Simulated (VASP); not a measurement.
# PbO (P4/nmm) in VASP: notebook, part 3 of 3

VASP 6.6.1. The steps go on from the part before.

## Step 4: Electric field gradients, LDA (20.23 Å³/atom)

This run uses another cell than the first one, of 20.23 Å³/atom.

The input, INCAR:

```
SYSTEM = PbO
ALGO     = Normal         ! electronic algorithm
EDIFF    = 1E-8           ! SCF threshold, eV
ENCUT    = 1000           ! plane-wave cutoff, eV
GGA      = CA             ! functional
GGA_COMPAT= .False.      
ISIF     = 2              ! what is computed and relaxed
ISMEAR   = -1             ! smearing method
LASPH    = .True.         ! aspherical terms in the spheres
LCHARG   = .False.        ! write CHGCAR
LEFG     = .True.       
LREAL    = .False.        ! projectors in reciprocal space
LWAVE    = .False.        ! write WAVECAR
NBANDS   = 28             ! bands
NELM     = 120            ! most SCF steps
PREC     = Accurate       ! precision mode
SIGMA    = 0.03           ! smearing width, eV
```

The input, KPOINTS:

```
k-points
0
Gamma
  7 7 6
  0 0 0
```

The input, POSCAR:

```
PbO
1.0
    4.0007212969      0.0000000000      0.0000000000
    0.0000000000      4.0007212969      0.0000000000
    0.0000000000      0.0000000000      5.0552592474
Pb O
2 2
Direct
    0.0000000000      0.5000000000      0.2351000000
    0.5000000000      0.0000000000      0.7649000000
    0.0000000000      0.0000000000      0.0000000000
    0.5000000000      0.5000000000      0.0000000000
```

Potentials or basis: VASP PAW LDA potentials, release 64 (Pb_d, O_h).

The run is started by

```
cat potpaw_LDA.64/Pb_d/POTCAR potpaw_LDA.64/O_h/POTCAR > POTCAR
mpirun -np 1 vasp_std > vasp.out
```

OUTCAR:

```text
SYSTEM = PbO
   EDIFF = 1E-8
   ENCUT = 1000
   GGA = CA
   ISIF = 2
   ISMEAR = -1
   LASPH = .True.
   LREAL = .False.
   NELM = 120
   PREC = Accurate

 ion  position               nearest neighbor table
   1  0.000  0.500  0.235-   3 2.33   4 2.33   3 2.33   4 2.33   2 3.69   2 3.69   2 3.69   2 3.69
                             2 3.90   2 3.90   2 3.90   2 3.90
   2  0.500  0.000  0.765-   3 2.33   4 2.33   4 2.33   3 2.33   1 3.69   1 3.69   1 3.69   1 3.69
                             1 3.90   1 3.90   1 3.90   1 3.90
   3  0.000  0.000  0.000-   1 2.33   2 2.33   1 2.33   2 2.33
   4  0.500  0.500  0.000-   1 2.33   2 2.33   2 2.33   1 2.33

  LATTYP: Found a simple tetragonal cell.
 ALAT       =     4.0007212969
 C/A-ratio  =     1.2635869565

  Lattice vectors:

 A1 = (   4.0007212969,   0.0000000000,   0.0000000000)
 A2 = (   0.0000000000,   4.0007212969,   0.0000000000)
 A3 = (   0.0000000000,   0.0000000000,   5.0552592474)

Analysis of symmetry for initial positions (statically):
=====================================================================
 Subroutine PRICEL returns:
 Original cell was already a primitive cell.

 Routine SETGRP: Setting up the symmetry group for a
 simple tetragonal supercell.

 Subroutine GETGRP returns: Found 16 space group operations
 (whereof  8 operations were pure point group operations)
 out of a pool of 16 trial point group operations.

The static configuration has the point symmetry D_2d.
 The point group associated with its full space group is D_4h.

Analysis of symmetry for dynamics (positions and initial velocities):
[... 918 lines left out ...]

  FORCE on cell =-STRESS in cart. coord.  units (eV):
  Direction    XX          YY          ZZ          XY          YZ          ZX
  --------------------------------------------------------------------------------------
  -------------------------------------------------------------------------------------
  Total       -1.7020734     -1.7020734     -1.3100990      0.0000000      0.0000000      0.0000000
  in kB      -33.7030215    -33.7030215    -25.9414761      0.0000000      0.0000000      0.0000000
  external PRESSURE =     -31.1158397 kB  Pullay stress =       0.0000000 kB

 VOLUME and BASIS-vectors are now :
 -----------------------------------------------------------------------------
  energy-cutoff  :     1000.00
  volume of cell :       80.91
      direct lattice vectors                 reciprocal lattice vectors
     4.000721297  0.000000000  0.000000000     0.249954927  0.000000000  0.000000000
     0.000000000  4.000721297  0.000000000     0.000000000  0.249954927  0.000000000
     0.000000000  0.000000000  5.055259247     0.000000000  0.000000000  0.197813792

 POSITION                                       TOTAL-FORCE (eV/Angst)
 -----------------------------------------------------------------------------------
      0.00000      2.00036      1.18849         0.000000      0.000000     -0.366258
      2.00036      0.00000      3.86677        -0.000000      0.000000      0.366258
      0.00000      0.00000      0.00000         0.000000     -0.000000      0.000000
      2.00036      2.00036      0.00000        -0.000000      0.000000      0.000000
 -----------------------------------------------------------------------------------
    total drift:                                0.000000     -0.000000     -0.000000

  FREE ENERGIE OF THE ION-ELECTRON SYSTEM (eV)
  ---------------------------------------------------
  free  energy   TOTEN  =       -24.3857291319 eV

  energy  without entropy=      -24.3857291319  energy(sigma->0) =      -24.38572913

 Electric field gradients (V/A^2)
---------------------------------------------------------------------
 ion       V_xx      V_yy      V_zz      V_xy      V_xz      V_yz
---------------------------------------------------------------------
   1     109.458   109.458  -218.917    -0.000     0.000    -0.000
   2     109.458   109.458  -218.917    -0.000     0.000    -0.000
   3       1.361     1.361    -2.723     0.000    -0.000    -0.000
   4       1.361     1.361    -2.723    -0.000     0.000    -0.000
---------------------------------------------------------------------

 Electric field gradients after diagonalization (V/A^2)
 (convention: |V_zz| > |V_xx| > |V_yy|)
----------------------------------------------------------------------
 ion       V_xx      V_yy      V_zz     asymmetry (V_yy - V_xx)/ V_zz
----------------------------------------------------------------------
   1     109.458   109.458  -218.917       0.000
   2     109.458   109.458  -218.917       0.000
   3       1.361     1.361    -2.723       0.000
   4       1.361     1.361    -2.723       0.000
----------------------------------------------------------------------

           NMR quadrupolar parameters

 Cq : quadrupolar parameter    Cq=e*Q*V_zz/h
 eta: asymmetry parameters     (V_yy - V_xx)/ V_zz
 Q  : nuclear electric quadrupole moment in mb (millibarn)
----------------------------------------------------------------------
 ion       Cq(MHz)       eta       Q (mb)
----------------------------------------------------------------------
   1      -0.529       0.000       1.000
   2      -0.529       0.000       1.000
   3      -0.007       0.000       1.000
   4      -0.007       0.000       1.000
----------------------------------------------------------------------
```

OSZICAR:

```text
N       E                     dE             d eps       ncg     rms          rms(c)
DAV:   1     0.573482296824E+03    0.57348E+03   -0.28504E+04  2240   0.267E+03
DAV:   2     0.835358832856E+02   -0.48995E+03   -0.47349E+03  2240   0.598E+02
DAV:   3    -0.191867736917E+02   -0.10272E+03   -0.98277E+02  3292   0.222E+02
DAV:   4    -0.286627878631E+02   -0.94760E+01   -0.94002E+01  3020   0.624E+01
DAV:   5    -0.288357433304E+02   -0.17296E+00   -0.17282E+00  2516   0.946E+00    0.121E+01
DAV:   6    -0.246898261664E+02    0.41459E+01   -0.23473E+01  3644   0.383E+01    0.576E+00
DAV:   7    -0.244582169171E+02    0.23161E+00   -0.29018E+00  2840   0.121E+01    0.256E+00
DAV:   8    -0.243980201659E+02    0.60197E-01   -0.68512E-01  2456   0.543E+00    0.957E-01
DAV:   9    -0.243854903109E+02    0.12530E-01   -0.55205E-02  3412   0.214E+00    0.320E-01
DAV:  10    -0.243857016224E+02   -0.21131E-03   -0.13148E-02  2280   0.712E-01    0.578E-02
DAV:  11    -0.243857877589E+02   -0.86137E-04   -0.74507E-04  3244   0.183E-01    0.604E-02
DAV:  12    -0.243857325493E+02    0.55210E-04   -0.10920E-04  2344   0.752E-02    0.186E-02
DAV:  13    -0.243857295767E+02    0.29727E-05   -0.17894E-05  3456   0.285E-02    0.541E-03
DAV:  14    -0.243857293365E+02    0.24012E-06   -0.15569E-06  2824   0.138E-02    0.336E-03
DAV:  15    -0.243857291263E+02    0.21022E-06   -0.63845E-07  3492   0.803E-03    0.419E-04
DAV:  16    -0.243857291322E+02   -0.58908E-08   -0.10727E-07  2576   0.217E-03    0.166E-04
DAV:  17    -0.243857291319E+02    0.26012E-09   -0.38634E-09  1192   0.615E-04
   1 F= -.24385729E+02 E0= -.24385729E+02  d E =-.337299E-11
```

stdout:

```text
POSCAR found type information on POSCAR PbO
 POSCAR found :  2 types and       4 ions
 scaLAPACK will be used
 LDA part: xc-table for (Slater(with rela. corr.)+CA(PZ))
 , standard interpolation
 POSCAR, INCAR and KPOINTS ok, starting setup
 FFT: planning ... GRIDC
 FFT: planning ... GRID_SOFT
 FFT: planning ... GRID
 WAVECAR not read
 entering main loop
ion   1

ion   2

ion   3

ion   4
```

Wall time 2.7 min (1 thread of Intel Xeon 6975P-C (Granite Rapids), shared host); peak memory 0.35 GiB.

What came out:

* Free energy: -24.3857 eV
* Pressure: -3.1 GPa
* Largest force: 0.366 eV/Å
* Band gap on the k mesh: 1.47 eV (least direct gap 2.19 eV)
* Largest electric field gradient by atom: Pb -218.9; O -2.7 V/Å²

Forces on the atoms (eV/Å):
```
Pb   0.000  0.000 -0.366
Pb   0.000  0.000  0.366
O    0.000  0.000  0.000
O    0.000  0.000  0.000
```

Electric field gradients, principal values (V/Å²):
```csv
atom,least,middle,greatest (by size)
1 Pb,109.458,109.458,-218.917
2 Pb,109.458,109.458,-218.917
3 O,1.361,1.361,-2.723
4 O,1.361,1.361,-2.723
```

Caveat: the cell stands under tension; without QUAD_EFG the Cq values of the log hold for a quadrupole moment of 1 mb, not for the nuclei; spin-orbit coupling is left out, which moves the levels of the heavy elements.

## Step 5: The runs side by side

```csv
cell,gap on the mesh (eV),pressure (GPa),largest force (eV/Å)
"a = 3.974, b = 3.974, c = 4.922 Å, 4 atoms",1.46,0.0,0.25
"a = 3.921, b = 3.921, c = 4.954 Å, 4 atoms",1.38,2.2,0.49
"a = 4.001, b = 4.001, c = 5.055 Å, 4 atoms",1.47,-3.1,0.37
```

Alike in all rows: task electric field gradients; level LDA; potentials or basis VASP PAW LDA potentials, release 64 (Pb_d, O_h); no spin polarisation; k mesh 7 × 7 × 6; cutoff (eV) 1000; smearing fermi-dirac 0.03 eV.

Caveats: spin-orbit coupling is left out, which moves the levels of the heavy elements; the cell stands under tension (at least some runs).

Absolute energies hang on the potentials; compare differences alone.
